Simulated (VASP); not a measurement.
Write the native input for VASP 6.6.1 that does the following.

| Property | Result |
| --- | --- |
| Task | single point |
| Functional | r2SCAN |
| Potentials or basis | VASP PAW PBE potentials, release 64 (Na_pv) |
| Cutoff | 550 eV |
| k mesh | 12 × 12 × 12 |
| Occupations | gaussian, width 0.05 eV |
| Spin | no spin polarisation |
| Dipole correction | no |
| Further INCAR settings | ALGO = Normal; EDIFF = 1e-06; NBANDS = 10 |

The system is Na.

```xyz
1
Lattice="-2.1150 2.1150 2.1150 2.1150 -2.1150 2.1150 2.1150 2.1150 -2.1150" Properties=species:S:1:pos:R:3 pbc="T T T"
Na    0.0000    0.0000    0.0000
```

One way to write it, as run:

POSCAR

```
Na
1.0
   -2.1150003074      2.1150003074      2.1150003074
    2.1150003074     -2.1150003074      2.1150003074
    2.1150003074      2.1150003074     -2.1150003074
Na
1
Direct
    0.0000000000      0.0000000000      0.0000000000
```

INCAR.step1

```
ALGO     = Normal         # electronic algorithm
EDIFF    = 1E-5           # SCF threshold, eV
ENCUT    = 550            # plane-wave cutoff, eV
GGA      = PE             # functional
GGA_COMPAT= False        
ISMEAR   = 0              # smearing method
LASPH    = True           # aspherical terms in the spheres
LCHARG   = False          # write CHGCAR
LREAL    = False          # projectors in reciprocal space
LWAVE    = True           # write WAVECAR
NBANDS   = 10             # bands
NELM     = 120            # most SCF steps
PREC     = Accurate       # precision mode
SIGMA    = 0.05           # smearing width, eV
```

INCAR.step2

```
ALGO     = Normal         # electronic algorithm
EDIFF    = 1E-6           # SCF threshold, eV
ENCUT    = 550            # plane-wave cutoff, eV
GGA_COMPAT= False        
ISIF     = 2              # what is computed and relaxed
ISMEAR   = 0              # smearing method
ISTART   = 1            
LASPH    = True           # aspherical terms in the spheres
LCHARG   = False          # write CHGCAR
LMIXTAU  = True         
LREAL    = False          # projectors in reciprocal space
LWAVE    = False          # write WAVECAR
METAGGA  = R2SCAN         # meta-GGA
NBANDS   = 10             # bands
NELM     = 120            # most SCF steps
PREC     = Accurate       # precision mode
SIGMA    = 0.05           # smearing width, eV
```

KPOINTS

```
k-points
0
Gamma
  12 12 12
```

Potentials or basis: VASP PAW PBE potentials, release 64 (Na_pv).

Run with:

```sh
$ cat potpaw_PBE.64/Na_pv/POTCAR > POTCAR
$ cp INCAR.step1 INCAR
$ mpirun -np 1 vasp_std > vasp.out
$ cp INCAR.step2 INCAR
$ mpirun -np 1 vasp_std > vasp.out
```

It gave:

```
Pressure               : 0.0 GPa
Band gap on the k mesh : zero (an odd number of electrons rules out a gap without spin polarisation)
```

Caveat: the PAW data sets were made with another functional, which shifts forces and pressure a little.

Wall time 56 s on 1 thread of Intel Xeon 8481C (shared host), peak memory 0.17 GiB.
